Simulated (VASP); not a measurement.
# Zn12H (a cell with a defect) in VASP: relaxation of the atoms with PBEsol

Aim: the relaxation of the atoms of Zn12H (a cell with a defect) with PBEsol.

All numbers are computed with VASP 6.6.1; they aren't measurements. Logs are shortened: lines on timing, memory, paths and dates and some standing lists are left out, and cuts for length are marked.

## 1. The cell of the first run

The cell holds a defect, 13 atoms: a = 5.320 Å, b = 7.980 Å, c = 4.937 Å, α = 90.00°, β = 90.00°, γ = 120.00°.

## 2. Relaxation of the atoms, PBEsol

INCAR reads:

```
  PREC = Accurate
  ENCUT = 520
  EDIFF = 1E-6
  ISMEAR = -1
  SIGMA = 0.05
  LREAL = F
  LASPH = T
  NELM = 80
  ALGO = Normal
  ISIF = 2
  LWAVE = F
  LCHARG = F
  GGA = PS
  IBRION = 2
  NSW = 45
  EDIFFG = -0.08
  LUSENCCL = F
```

KPOINTS reads:

```
regular mesh
0
Gamma
  3 2 3
```

POSCAR reads:

```
Zn12H
1.0
    5.3200000000      0.0000000000      0.0000000000
   -3.9900000000      6.9108830000      0.0000000000
    0.0000000000      0.0000000000      4.9369600000
Zn H
12 1
Direct
    0.0000000000      0.0000000000      0.0000000000
    0.1666667000      0.2222222000      0.5000000000
    0.0000000000      0.3333333000      0.0000000000
    0.1666667000      0.5555556000      0.5000000000
    0.0000000000      0.6666667000      0.0000000000
    0.1666667000      0.8888889000      0.5000000000
    0.5000000000      0.0000000000      0.0000000000
    0.6666667000      0.2222222000      0.5000000000
    0.5000000000      0.3333333000      0.0000000000
    0.6666667000      0.5555556000      0.5000000000
    0.5000000000      0.6666667000      0.0000000000
    0.6666667000      0.8888889000      0.5000000000
    0.8254291000      0.7767901000      0.7446062000
```

Potentials or basis: VASP PAW PBE potentials, release 64 (Zn, H).

Run with:

```sh
$ cat potpaw_PBE.64/Zn/POTCAR potpaw_PBE.64/H/POTCAR > POTCAR
$ mpirun -np 1 vasp_std > vasp.out
```

OUTCAR:

```text
PREC = Accurate
   ENCUT = 520
   EDIFF = 1E-6
   ISMEAR = -1
   LREAL = F
   LASPH = T
   NELM = 80
   ISIF = 2
   GGA = PS
   IBRION = 2
   NSW = 45
   EDIFFG = -0.08

 ion  position               nearest neighbor table
   1  0.000  0.000  0.000-   3 2.66   5 2.66   9 2.66  11 2.66   7 2.66   7 2.66  12 2.91  12 2.91
                             2 2.91   2 2.91   6 2.91   6 2.91
   2  0.167  0.222  0.500-   6 2.66  12 2.66   8 2.66   8 2.66  10 2.66   4 2.66   9 2.91   9 2.91
                             1 2.91   1 2.91   3 2.91   3 2.91
   3  0.000  0.333  0.000-   1 2.66   7 2.66   9 2.66   9 2.66  11 2.66   5 2.66   8 2.91   8 2.91
                             2 2.91   2 2.91   4 2.91   4 2.91
   4  0.167  0.556  0.500-   6 2.66  12 2.66  10 2.66  10 2.66   8 2.66   2 2.66  11 2.91  11 2.91
                             5 2.91   5 2.91   3 2.91   3 2.91
   5  0.000  0.667  0.000-   1 2.66   7 2.66  11 2.66  11 2.66   9 2.66   3 2.66  10 2.91  10 2.91
                             6 2.91   6 2.91   4 2.91   4 2.91
   6  0.167  0.889  0.500-   2 2.66   4 2.66   8 2.66  10 2.66  12 2.66  12 2.66   7 2.91   7 2.91
                             5 2.91   5 2.91   1 2.91   1 2.91
   7  0.500  0.000  0.000-   9 2.66  11 2.66   3 2.66   5 2.66   1 2.66   1 2.66   6 2.91   6 2.91
                             8 2.91   8 2.91  12 2.91  12 2.91
   8  0.667  0.222  0.500-  12 2.66   6 2.66   2 2.66   2 2.66   4 2.66  10 2.66   3 2.91   3 2.91
                             7 2.91   7 2.91   9 2.91   9 2.91
   9  0.500  0.333  0.000-   7 2.66   1 2.66   3 2.66   3 2.66   5 2.66  11 2.66   2 2.91   2 2.91
                             8 2.91   8 2.91  10 2.91  10 2.91
  10  0.667  0.556  0.500-  13 1.95  12 2.66   6 2.66   4 2.66   4 2.66   2 2.66   8 2.66   5 2.91
                             5 2.91  11 2.91  11 2.91   9 2.91   9 2.91
  11  0.500  0.667  0.000-  13 1.96   7 2.66   1 2.66   5 2.66   5 2.66   3 2.66   9 2.66   4 2.91
                             4 2.91  12 2.91  12 2.91  10 2.91  10 2.91
  12  0.667  0.889  0.500-  13 1.93  10 2.66   8 2.66   2 2.66   4 2.66   6 2.66   6 2.66   1 2.91
                             1 2.91  11 2.91  11 2.91   7 2.91   7 2.91
  13  0.825  0.777  0.745-  12 1.93  10 1.95  11 1.96

  LATTYP: Found a simple monoclinic cell.
 ALAT       =     5.3200000000
 B/A-ratio  =     0.9280000000
 C/A-ratio  =     1.3228757068
 COS(beta)  =    -0.1889822292

  Lattice vectors:

 A1 = (   5.3200000000,   0.0000000000,   0.0000000000)
 A2 = (   0.0000000000,   0.0000000000,   4.9369600000)
 A3 = (  -1.3300000000,  -6.9108830000,   0.0000000000)

Analysis of symmetry for initial positions (statically):
=====================================================================
 Subroutine PRICEL returns:
 Original cell was already a primitive cell.

 Routine SETGRP: Setting up the symmetry group for a
 simple monoclinic supercell.

 Subroutine GETGRP returns: Found  1 space group operations
 (whereof  1 operations were pure point group operations)
 out of a pool of  4 trial point group operations.

The static configuration has the point symmetry C_1 .

Analysis of symmetry for dynamics (positions and initial velocities):
=====================================================================
 Subroutine PRICEL returns:
 Original cell was already a primitive cell.

 Routine SETGRP: Setting up the symmetry group for a
 simple monoclinic supercell.

 Subroutine GETGRP returns: Found  1 space group operations
 (whereof  1 operations were pure point group operations)
 out of a pool of  4 trial point group operations.

The dynamic configuration has the point symmetry C_1 .

 Subroutine INISYM returns: Found  1 space group operations
 (whereof  1 operations are pure point group operations),
 and found     1 'primitive' translations

----------------------------------------------------------------------------------------

                                     Primitive cell

  volume of cell :     181.5118

  direct lattice vectors                    reciprocal lattice vectors
     5.320000000  0.000000000  0.000000000     0.187969925  0.108524482 -0.000000000
    -3.990000000  6.910883000  0.000000000     0.000000000  0.144699310  0.000000000
     0.000000000  0.000000000  4.936960000     0.000000000 -0.000000000  0.202553798

  length of vectors
     5.320000000  7.980000241  4.936960000     0.217048971  0.144699310  0.202553798

  position of ions in fractional coordinates (direct lattice)
     0.000000000  0.000000000  0.000000000
     0.166666700  0.222222200  0.500000000
[... 77 lines left out ...]
  0.000000  0.500000  0.000000      1.000000
  0.333333  0.500000  0.000000      2.000000
  0.000000  0.000000  0.333333      2.000000
  0.333333  0.000000  0.333333      2.000000
 -0.333333  0.000000  0.333333      2.000000
  0.000000  0.500000  0.333333      2.000000
  0.333333  0.500000  0.333333      2.000000
 -0.333333  0.500000  0.333333      2.000000
   k-points           NKPTS =     10   k-points in BZ     NKDIM =     10   number of bands    NBANDS=     87
   number of dos      NEDOS =    301   number of ions     NIONS =     13
   total plane-waves  NPLWV =  96000
   dimension x,y,z NGX =    40 NGY =   60 NGZ =   40
   dimension x,y,z NGXF=    80 NGYF=  120 NGZF=   80
   ions per type =              12   1
   NGX,Y,Z   is equivalent  to a cutoff of  12.50, 12.50, 13.47 a.u.
   NGXF,Y,Z  is equivalent  to a cutoff of  25.00, 25.00, 26.94 a.u.
 SYSTEM =  unknown system
   PREC   = accura    normal or accurate (medium, high low for compatibility)
   ISTART =      0    job   : 0-new  1-cont  2-samecut
   ICHARG =      2    charge: 1-file 2-atom 10-const
   ISPIN  =      1    spin polarized calculation?
   LNONCOLLINEAR =      F non collinear calculations
   LSORBIT =      F    spin-orbit coupling
   LASPH  =      T    aspherical Exc in radial PAW
   ENCUT  =  520.0 eV  38.22 Ry    6.18 a.u.   9.89 14.84  9.18*2*pi/ulx,y,z
   NELM   =     80;   NELMIN=  2; NELMDL= -5     # of ELM steps
   EDIFF  = 0.1E-05   stopping-criterion for ELM
   LREAL  =      F    real-space projection
   EDIFFG = -.8E-01   stopping-criterion for IOM
   NSW    =     45    number of steps for IOM
   IBRION =      2    ionic relax: 0-MD 1-quasi-New 2-CG
   NFREE  =      1    steps in history (QN), initial steepest desc. (CG)
   ISIF   =      2    stress and relaxation
   ISYM   =      2    0-nonsym 1-usesym 2-fastsym
   POTIM  = 0.5000    time-step for ionic-motion
   TEBEG  =    0.0;   TEEND  =   0.0 temperature during run
   PSTRESS=    0.0 pullay stress
   NELECT =     145.0000    total number of electrons
   NUPDOWN=      -1.0000    fix difference up-down
   EMIN   =  10.00;   EMAX   =-10.00  energy-range for DOS
   EFERMI =   0.00;   METHOD = LEGACY
   ISMEAR =    -1;   SIGMA  =   0.05  broadening in eV -4-tet -1-fermi 0-gaus
   EFERMI_NEDOS =   21; number of points for ismear=-14 and -15
   IALGO  =     38    algorithm
   IMIX   =      4    mixing-type and parameters
     AMIX     =   0.40;   BMIX     =  1.00
     AMIX_MAG =   1.60;   BMIX_MAG =  1.00
  volume/ion in A,a.u.               =      13.96        94.22
  Fermi-wavevector in a.u.,A,eV,Ry     =   1.519017  2.870525 31.394246  2.307412
  Thomas-Fermi vector in A             =   2.628059
   LORBIT       =      0    0 simple, 1 ext, 2 COOP (PROOUT), +10 PAW based schemes
   GGA     = PS    functional components
   LHFCALC =     F    Hartree Fock is set to
   AEXX    =    0.0000 exact exchange contribution
   IVDW    =     0    specifies the selected vdW correction
   LEPSILON=     F    determine dielectric tensor
   LRPA    =     F    only Hartree local field effects (RPA)
 conjugate gradient relaxation of ions
 non-spin polarized calculation
  energy-cutoff  :      520.00
  volume of cell :      181.51
 maximum number of plane-waves:      4924
   NGX = 19   NGY = 29   NGZ = 19

--------------------------------------- Ionic step        1  -------------------------------------------

 number of electron     145.0000013 magnetization

 Free energy of the ion-electron system (eV)
  ---------------------------------------------------
  ext. energy  EPLUGINS =         0.00000000
  ---------------------------------------------------
  free energy    TOTEN  =       -20.70335075 eV

  energy without entropy =      -20.65568537  energy(sigma->0) =      -20.67951806

------------------------ aborting loop because EDIFF is reached ----------------------------------------

  FORCE on cell =-STRESS in cart. coord.  units (eV):
  Direction    XX          YY          ZZ          XY          YZ          ZX
  --------------------------------------------------------------------------------------
  -------------------------------------------------------------------------------------
  Total       -3.4618342     -4.2002752      1.2433008      0.4600425      0.0826869     -0.0178839
  in kB      -30.5570951    -37.0752036     10.9744311      4.0607262      0.7298646     -0.1578587
  external PRESSURE =     -18.8859559 kB  Pullay stress =       0.0000000 kB
[... 122 lines left out ...]
  FREE ENERGIE OF THE ION-ELECTRON SYSTEM (eV)
  ---------------------------------------------------
  free  energy   TOTEN  =       -20.8147113856 eV

  energy  without entropy=      -20.7692292798  energy(sigma->0) =      -20.79197033

[... ionic steps 4 to 36 ...]

--------------------------------------- Ionic step       37  -------------------------------------------

 number of electron     145.0000013 magnetization

------------------------ aborting loop because EDIFF is reached ----------------------------------------
[... 89 lines left out ...]
--------------------------------------- Ionic step       39  -------------------------------------------

 number of electron     144.9999991 magnetization

 Free energy of the ion-electron system (eV)
  ---------------------------------------------------
  ext. energy  EPLUGINS =         0.00000000
  ---------------------------------------------------
  free energy    TOTEN  =       -21.08876989 eV

  energy without entropy =      -21.06839288  energy(sigma->0) =      -21.07858139

 E-fermi :   3.2822     XC(G=0): -11.7883

 val. band max:        3.2574830661   @ k =   0.0000   0.5000   0.0000
 cond. band min:       3.4347159437   @ k =   0.0000   0.0000   0.0000
 fundamental gap:      0.1772328777
 Fermi energy:         3.2822108740

 k-point     1 :       0.0000    0.0000    0.0000
  band No.  band energies     occupation
      1      -7.7276      2.00000
      2      -5.8012      2.00000
      3      -5.5300      2.00000
      4      -5.3779      2.00000
      5      -5.3669      2.00000
      6      -5.3390      2.00000
[... 859 lines left out ...]
     83       9.1841      0.00000
     84       9.3486      0.00000
 [bands above 84 left out]

------------------------ aborting loop because EDIFF is reached ----------------------------------------

  FORCE on cell =-STRESS in cart. coord.  units (eV):
  Direction    XX          YY          ZZ          XY          YZ          ZX
  --------------------------------------------------------------------------------------
  -------------------------------------------------------------------------------------
  Total       -1.3942500     -4.1825017      2.2327050      1.4006359      1.1711630      0.7903471
  in kB      -12.3068373    -36.9183194     19.7077546     12.3632045     10.3376813      6.9762758
  external PRESSURE =      -9.8391341 kB  Pullay stress =       0.0000000 kB
[... 28 lines left out ...]
  FREE ENERGIE OF THE ION-ELECTRON SYSTEM (eV)
  ---------------------------------------------------
  free  energy   TOTEN  =       -21.0887698885 eV

  energy  without entropy=      -21.0683928844  energy(sigma->0) =      -21.07858139

 reached required accuracy - stopping structural energy minimisation
```

Run time: 37 min. Hardware: 1 × NVIDIA H100 80GB with 1 thread of AMD EPYC 7R13 (Zen 3), shared host; peak memory 1.4 GiB.

Results:

| Property | Result |
| --- | --- |
| Free energy | -21.0888 eV |
| Energy gained by relaxing | 29.6 meV/atom |
| Ionic steps | 39 |
| Pressure after relaxing | -1.0 GPa |
| Largest force after relaxing | 0.059 eV/Å |
| Band gap on the k mesh | zero (an odd number of electrons rules out a gap without spin polarisation) |

Forces in eV/Å, atoms in the order of the input:
```
Zn  -0.039 -0.008  0.016
Zn   0.016 -0.003  0.017
Zn  -0.008 -0.007 -0.023
Zn   0.017  0.033  0.007
Zn   0.026 -0.033 -0.018
Zn  -0.008 -0.014 -0.017
Zn  -0.003 -0.037 -0.010
Zn   0.014  0.025  0.029
Zn   0.001  0.027  0.025
Zn   0.018  0.032 -0.029
Zn   0.003  0.023  0.001
Zn  -0.017 -0.012  0.048
H   -0.021 -0.026 -0.048
```

Stress tensor (GPa, compression positive):
```
-1.23  1.24  0.70
 1.24 -3.69  1.03
 0.70  1.03  1.97
```

Step by step:
```
step  energy change (eV)  largest force (eV/Å)  pressure (GPa)
   1              0.0000                0.5855           -1.89
   2             -0.0663                0.3713           -2.03
   3             -0.1114                0.2062           -2.10
   4             -0.1115                0.2148           -2.08
   5             -0.1276                0.1648           -2.07
   6             -0.1542                0.1668           -2.04
   7             -0.1555                0.1906           -2.00
   8             -0.1700                0.1461           -1.98
   9             -0.1829                0.1043           -1.89
  10             -0.1871                0.0855           -1.91
  11             -0.1880                0.0912           -1.91
  12             -0.1898                0.1009           -1.93
  13             -0.1940                0.1231           -1.92
  14             -0.1947                0.1827           -1.84
  15             -0.1959                0.1336           -1.89
  16             -0.1966                0.1350           -1.89
  17             -0.1986                0.1377           -1.87
  18             -0.2026                0.1442           -1.84
  19             -0.2090                0.2103           -1.75
  20             -0.2077                0.4229           -1.49
  21             -0.2114                0.2776           -1.67
  22             -0.2195                0.2648           -1.62
  23             -0.2349                0.2493           -1.44
  24             -0.2184                0.3420           -0.90
  25             -0.2370                0.2574           -1.30
  26             -0.2478                0.1849           -1.30
  27             -0.2659                0.1532           -1.22
  28             -0.2668                0.1802           -1.13
  29             -0.2788                0.1586           -1.13
  30             -0.3012                0.1776           -1.04
  31             -0.2726                0.4053           -0.65
  32             -0.3039                0.2146           -1.00
  33             -0.3239                0.1242           -1.07
  34             -0.3395                0.1756           -1.04
  35             -0.3563                0.1144           -1.10
  36             -0.3648                0.1410           -1.10
  37             -0.3735                0.0827           -1.03
  38             -0.3771                0.1109           -1.00
  39             -0.3854                0.0587           -0.98
```

Final structure:
```
Zn H
1.0
     5.32000    0.00000    0.00000
    -3.99000    6.91088    0.00000
     0.00000    0.00000    4.93696
Zn H
12 1
Cartesian
  0.1703 0.1105 0.1463
  0.0500 1.5511 2.6424
  -1.2225 2.3727 4.8589
  -1.3697 3.7570 2.3191
  -2.5583 4.7012 0.0392
  -2.5506 6.1569 2.6162
  2.7926 0.1030 4.9215
  2.6953 1.5083 2.5478
  1.4597 2.3762 4.8860
  1.3950 3.8008 2.3807
  0.0852 4.6255 0.2337
  0.0603 6.2581 2.2538
  0.2846 4.9051 3.4522
```

Levels at points of the mesh, in eV from the Fermi level:
| k point | band 70 | band 71 | band 72 | band 73 | band 74 | band 75 | band 76 | band 77 |
| --- | --- | --- | --- | --- | --- | --- | --- | --- |
| (0.00, 0.00, 0.00) | -1.15 | -1.07 | -0.78 | -0.04 | 0.15 | 0.34 | 1.36 | 1.57 |
| (0.00, 0.50, 0.00) | -2.85 | -2.64 | -2.30 | -0.02 | 0.35 | 1.03 | 1.51 | 1.83 |

Caveat: the k points lie up to 0.45 Å⁻¹ apart, too coarse for converged energies and pressures of a metal; the PAW data sets were made with another functional, which shifts forces and pressure a little; the relaxation stopped at a loose force limit of 0.08 eV/Å, so its end isn't a converged minimum.

The gap in the log of VASP goes by the Fermi energy; the results here count the filled bands.